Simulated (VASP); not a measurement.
# Ca3As2 (P6/mmm) in VASP: relaxation of cell and atoms with PBE

Aim: the relaxation of cell and atoms of Ca3As2 with PBE.

Program: VASP 6.6.1. These are calculated values, not measurements. Logs are shortened: lines on timing, memory, paths and dates and some standing lists are left out, and cuts for length are marked.

## (1) The cell of the first run

The structure is hexagonal, space group P6/mmm (No. 191). Conventional cell: a = 5.218 Å, b = 5.218 Å, c = 8.027 Å, α = 90.00°, β = 90.00°, γ = 120.00°. Within 3.4 Å of Ca (site symmetry mmm) lie 4 Ca at 2.61 Å and 4 As at 2.99 Å. As (site symmetry 6mm) has 1 As at 2.90 Å and 6 Ca at 2.99 Å within 3.8 Å.

The cell was generated, and may not be a known phase.

## (2) Relaxation of cell and atoms, PBE

The input, INCAR:

```
SYSTEM = Ca3As2
ALGO     = Normal         ! electronic algorithm
EDIFF    = 1E-7           ! SCF threshold, eV
EDIFFG   = -0.04          ! ionic threshold
ENCUT    = 510            ! plane-wave cutoff, eV
GGA      = PE             ! functional
GGA_COMPAT= .False.      
IBRION   = 2              ! ionic algorithm
ISIF     = 3              ! what is computed and relaxed
ISMEAR   = 0              ! smearing method
LASPH    = .True.         ! aspherical terms in the spheres
LCHARG   = .False.        ! write CHGCAR
LREAL    = .False.        ! projectors in reciprocal space
LWAVE    = .False.        ! write WAVECAR
NELM     = 120            ! most SCF steps
NELMIN   = 4            
NSW      = 90             ! ionic steps
PREC     = Accurate       ! precision mode
SIGMA    = 0.1            ! smearing width, eV
```

The input, KPOINTS:

```
k-points
0
Gamma
  6 6 2
  0 0 0
```

The input, POSCAR:

```
Ca3As2
1.0
    5.2182421200      0.0000000000      0.0000000000
   -2.6091210600      4.5191302400      0.0000000000
    0.0000000000      0.0000000000      8.0273760100
Ca As
3 2
Direct
    0.5000000000      0.0000000000      0.0000000000
    0.0000000000      0.5000000000      0.0000000000
    0.5000000000      0.5000000000      0.0000000000
    0.0000000000      0.0000000000      0.1807863200
    0.0000000000      0.0000000000      0.8192136800
```

Potentials or basis: VASP PAW PBE potentials, release 64 (Ca_sv, As_d).

Run with:

```bash
$ cat potpaw_PBE.64/Ca_sv/POTCAR potpaw_PBE.64/As_d/POTCAR > POTCAR
$ mpirun -np 1 vasp_std > vasp.out
```

OUTCAR:

```text
SYSTEM = Ca3As2
   EDIFF = 1E-7
   EDIFFG = -0.04
   ENCUT = 510
   GGA = PE
   IBRION = 2
   ISIF = 3
   ISMEAR = 0
   LASPH = .True.
   LREAL = .False.
   NELM = 120
   NELMIN = 4
   NSW = 90
   PREC = Accurate

 ion  position               nearest neighbor table
   1  0.500  0.000  0.000-   2 2.61   3 2.61   3 2.61   2 2.61   4 2.99   4 2.99   5 2.99   5 2.99

   2  0.000  0.500  0.000-   3 2.61   3 2.61   1 2.61   1 2.61   4 2.99   5 2.99   4 2.99   5 2.99

   3  0.500  0.500  0.000-   2 2.61   2 2.61   1 2.61   1 2.61   4 2.99   5 2.99   4 2.99   5 2.99

   4  0.000  0.000  0.181-   5 2.90   1 2.99   1 2.99   2 2.99   2 2.99   3 2.99   3 2.99
   5  0.000  0.000  0.819-   4 2.90   1 2.99   1 2.99   2 2.99   2 2.99   3 2.99   3 2.99

  LATTYP: Found a hexagonal cell.
 ALAT       =     5.2182421200
 C/A-ratio  =     1.5383295419

  Lattice vectors:

 A1 = (   5.2182421200,   0.0000000000,   0.0000000000)
 A2 = (  -2.6091210600,   4.5191302400,   0.0000000000)
 A3 = (   0.0000000000,   0.0000000000,   8.0273760100)

Analysis of symmetry for initial positions (statically):
=====================================================================
 Subroutine PRICEL returns:
 Original cell was already a primitive cell.

 Routine SETGRP: Setting up the symmetry group for a
 hexagonal supercell.

 Subroutine GETGRP returns: Found 24 space group operations
 (whereof 24 operations were pure point group operations)
 out of a pool of 24 trial point group operations.

The static configuration has the point symmetry D_6h.

Analysis of symmetry for dynamics (positions and initial velocities):
=====================================================================
 Subroutine PRICEL returns:
 Original cell was already a primitive cell.

 Routine SETGRP: Setting up the symmetry group for a
 hexagonal supercell.

 Subroutine GETGRP returns: Found 24 space group operations
 (whereof 24 operations were pure point group operations)
 out of a pool of 24 trial point group operations.

The dynamic configuration has the point symmetry D_6h.

 Subroutine INISYM returns: Found 24 space group operations
 (whereof 24 operations are pure point group operations),
 and found     1 'primitive' translations

----------------------------------------------------------------------------------------

                                     Primitive cell

  volume of cell :     189.3009

  direct lattice vectors                    reciprocal lattice vectors
     5.218242120  0.000000000  0.000000000     0.191635416  0.110640759  0.000000000
    -2.609121060  4.519130240  0.000000000     0.000000000  0.221281518  0.000000000
     0.000000000  0.000000000  8.027376010     0.000000000  0.000000000  0.124573709

  length of vectors
     5.218242120  5.218242121  8.027376010     0.221281518  0.221281518  0.124573709

  position of ions in fractional coordinates (direct lattice)
     0.500000000  0.000000000  0.000000000
     0.000000000  0.500000000  0.000000000
     0.500000000  0.500000000  0.000000000
     0.000000000  0.000000000  0.180786320
     0.000000000  0.000000000  0.819213680

  ion indices of the primitive-cell ions
   primitive index   ion index
                 1           1
                 2           2
                 3           3
                 4           4
                 5           5

----------------------------------------------------------------------------------------

 KPOINTS: k-points

Automatic generation of k-mesh.
 Grid dimensions read from file:
 generate k-points for:    6    6    2

 Generating k-lattice:

  Cartesian coordinates                     Fractional coordinates (reciprocal lattice)
     0.031939236  0.018440127  0.000000000     0.166666667  0.000000000  0.000000000
     0.000000000  0.036880253  0.000000000     0.000000000  0.166666667  0.000000000
     0.000000000  0.000000000  0.062286854     0.000000000  0.000000000  0.500000000

  Length of vectors
     0.036880253  0.036880253  0.062286854

  Shift w.r.t. Gamma in fractional coordinates (k-lattice)
     0.000000000  0.000000000  0.000000000

 Subroutine IBZKPT returns following result:
 ===========================================

 Found     14 irreducible k-points:

 Following reciprocal coordinates:
            Coordinates               Weight
  0.000000  0.000000  0.000000      1.000000
  0.166667 -0.000000  0.000000      6.000000
  0.333333 -0.000000  0.000000      6.000000
  0.500000 -0.000000  0.000000      3.000000
  0.166667  0.166667  0.000000      6.000000
  0.333333  0.166667  0.000000     12.000000
  0.333333  0.333333  0.000000      2.000000
  0.000000  0.000000  0.500000      1.000000
  0.166667 -0.000000  0.500000      6.000000
  0.333333 -0.000000  0.500000      6.000000
  0.500000 -0.000000  0.500000      3.000000
  0.166667  0.166667  0.500000      6.000000
  0.333333  0.166667  0.500000     12.000000
  0.333333  0.333333  0.500000      2.000000
   k-points           NKPTS =     14   k-points in BZ     NKDIM =     14   number of bands    NBANDS=     36
   number of dos      NEDOS =    301   number of ions     NIONS =      5
   total plane-waves  NPLWV =  96000
   dimension x,y,z NGX =    40 NGY =   40 NGZ =   60
   dimension x,y,z NGXF=    80 NGYF=   80 NGZF=  120
   ions per type =               3   2
   NGX,Y,Z   is equivalent  to a cutoff of  12.74, 12.74, 12.43 a.u.
   NGXF,Y,Z  is equivalent  to a cutoff of  25.49, 25.49, 24.85 a.u.
 SYSTEM =  Ca3As2
   PREC   = accura    normal or accurate (medium, high low for compatibility)
   ISTART =      0    job   : 0-new  1-cont  2-samecut
   ICHARG =      2    charge: 1-file 2-atom 10-const
   ISPIN  =      1    spin polarized calculation?
   LNONCOLLINEAR =      F non collinear calculations
   LSORBIT =      F    spin-orbit coupling
   LASPH  =      T    aspherical Exc in radial PAW
   ENCUT  =  510.0 eV  37.48 Ry    6.12 a.u.   9.61  9.61 14.78*2*pi/ulx,y,z
   NELM   =    120;   NELMIN=  4; NELMDL= -5     # of ELM steps
   EDIFF  = 0.1E-06   stopping-criterion for ELM
   LREAL  =      F    real-space projection
   EDIFFG = -.4E-01   stopping-criterion for IOM
   NSW    =     90    number of steps for IOM
   IBRION =      2    ionic relax: 0-MD 1-quasi-New 2-CG
   NFREE  =      1    steps in history (QN), initial steepest desc. (CG)
   ISIF   =      3    stress and relaxation
   ISYM   =      2    0-nonsym 1-usesym 2-fastsym
   POTIM  = 0.5000    time-step for ionic-motion
   TEBEG  =    0.0;   TEEND  =   0.0 temperature during run
   PSTRESS=    0.0 pullay stress
   NELECT =      60.0000    total number of electrons
   NUPDOWN=      -1.0000    fix difference up-down
   EMIN   =  10.00;   EMAX   =-10.00  energy-range for DOS
   EFERMI =   0.00;   METHOD = LEGACY
   ISMEAR =     0;   SIGMA  =   0.10  broadening in eV -4-tet -1-fermi 0-gaus
   EFERMI_NEDOS =   21; number of points for ismear=-14 and -15
   IALGO  =     38    algorithm
   IMIX   =      4    mixing-type and parameters
     AMIX     =   0.40;   BMIX     =  1.00
     AMIX_MAG =   1.60;   BMIX_MAG =  1.00
  volume/ion in A,a.u.               =      37.86       255.49
  Fermi-wavevector in a.u.,A,eV,Ry     =   1.116197  2.109307 16.951454  1.245897
  Thomas-Fermi vector in A             =   2.252809
   LORBIT       =      0    0 simple, 1 ext, 2 COOP (PROOUT), +10 PAW based schemes
   GGA     = PE    functional components
   LHFCALC =     F    Hartree Fock is set to
   AEXX    =    0.0000 exact exchange contribution
   IVDW    =     0    specifies the selected vdW correction
   LEPSILON=     F    determine dielectric tensor
   LRPA    =     F    only Hartree local field effects (RPA)
 conjugate gradient relaxation of ions
 non-spin polarized calculation
 Gauss-broadening in eV      SIGMA  =   0.10
  energy-cutoff  :      510.00
  volume of cell :      189.30
 maximum number of plane-waves:      4997
 NGX is ok and might be reduce to    40

--------------------------------------- Ionic step        1  -------------------------------------------

 number of electron      59.9999973 magnetization

 Free energy of the ion-electron system (eV)
  ---------------------------------------------------
  ext. energy  EPLUGINS =         0.00000000
  ---------------------------------------------------
  free energy    TOTEN  =       -11.63691163 eV

  energy without entropy =      -11.61325854  energy(sigma->0) =      -11.62508508

------------------------ aborting loop because EDIFF is reached ----------------------------------------

  FORCE on cell =-STRESS in cart. coord.  units (eV):
  Direction    XX          YY          ZZ          XY          YZ          ZX
  --------------------------------------------------------------------------------------
  -------------------------------------------------------------------------------------
  Total       15.1683473     15.1683473     -3.3140306      0.0000000      0.0000000      0.0000000
  in kB      128.3796404    128.3796405    -28.0488080      0.0000000      0.0000000      0.0000000
  external PRESSURE =      76.2368243 kB  Pullay stress =       0.0000000 kB
[... 102 lines left out ...]
  energy  without entropy=      -14.4922065468  energy(sigma->0) =      -14.49676248

--------------------------------------- Ionic step        4  -------------------------------------------

 number of electron      59.9999945 magnetization

 E-fermi :  -0.0586     XC(G=0):  -6.1770

 val. band max:       -0.4232328142   @ k =   0.5000  -0.0000   0.5000
 cond. band min:      -0.0364628358   @ k =   0.5000  -0.0000   0.0000
 fundamental gap:      0.3867699784
 Fermi energy:        -0.0585766640

 k-point     1 :       0.0000    0.0000    0.0000
  band No.  band energies     occupation
      1     -41.9404      2.00000
      2     -41.8218      2.00000
      3     -41.8218      2.00000
      4     -34.9565      2.00000
      5     -34.9001      2.00000
      6     -34.9001      2.00000
[... 649 lines left out ...]
  energy  without entropy=      -14.5502128493  energy(sigma->0) =      -14.55462731

--------------------------------------- Ionic step        7  -------------------------------------------

 number of electron      59.9999937 magnetization

 Free energy of the ion-electron system (eV)
  ---------------------------------------------------
  ext. energy  EPLUGINS =         0.00000000
  ---------------------------------------------------
  free energy    TOTEN  =       -14.56131823 eV

  energy without entropy =      -14.55270153  energy(sigma->0) =      -14.55700988

 E-fermi :   0.0698     XC(G=0):  -6.2708

 val. band max:       -0.3369376920   @ k =   0.5000  -0.0000   0.5000
 cond. band min:       0.0817366255   @ k =   0.3333   0.3333   0.0000
 fundamental gap:      0.4186743175
 Fermi energy:         0.0697655330

 k-point     1 :       0.0000    0.0000    0.0000
  band No.  band energies     occupation
      1     -41.7888      2.00000
      2     -41.6620      2.00000
      3     -41.6620      2.00000
      4     -34.8212      2.00000
      5     -34.7541      2.00000
      6     -34.7541      2.00000
[... 567 lines left out ...]
  FREE ENERGIE OF THE ION-ELECTRON SYSTEM (eV)
  ---------------------------------------------------
  free  energy   TOTEN  =       -14.5613182271 eV

  energy  without entropy=      -14.5527015347  energy(sigma->0) =      -14.55700988

 reached required accuracy - stopping structural energy minimisation
```

It took 17 min on 1 thread of AMD EPYC, shared host; peak memory 0.31 GiB.

What came out:

```
Free energy                           : -14.5613 eV
Relaxed volume                        : 49.56 Å³/atom
Relaxed cell                          : a = 6.158 Å, b = 6.158 Å, c = 7.545 Å, α = 90.00°, β = 90.00°, γ = 120.00°
Space group after relaxing (to 0.1 Å) : P6/mmm (No. 191)
Energy gained by relaxing             : 584.9 meV/atom
Ionic steps                           : 7
Pressure after relaxing               : 0.0 GPa
Largest force after relaxing          : 0.005 eV/Å
Band gap on the k mesh                : zero (bands 30 and 31 overlap by 0.02 eV)
```

Forces in eV/Å, atoms in the order of the input:
```
Ca   0.000  0.000  0.000
Ca   0.000  0.000  0.000
Ca   0.000  0.000  0.000
As   0.000  0.000 -0.005
As   0.000  0.000  0.005
```

Step by step:
```csv
step,energy change (eV),largest force (eV/Å),pressure (GPa),volume (Å³)
1,0.0000,1.1247,7.62,189.30
2,-2.7417,1.0850,0.50,240.81
3,-2.8644,0.7717,-0.81,257.87
4,-2.8654,0.8119,-0.68,255.91
5,-2.9213,0.1204,-0.12,249.23
6,-2.9221,0.0043,-0.18,249.93
7,-2.9244,0.0046,-0.02,247.80
```

Final structure:
```
Ca As
1.0
     6.15832    0.00000    0.00000
    -3.07916    5.33326    0.00000
     0.00000    0.00000    7.54489
Ca As
3 2
Direct
  0.50000 0.00000 0.00000
  0.00000 0.50000 0.00000
  0.50000 0.50000 0.00000
  0.00000 0.00000 0.16711
  0.00000 0.00000 0.83289
```

Caveat: the k points lie up to 0.42 Å⁻¹ apart in the final cell; the volume moved by over 15 % at a fixed basis, so the end points are rough; semilocal functionals underestimate gaps, and a narrow one can read as zero.

The gap in the log of VASP goes by the Fermi energy; the results here count the filled bands.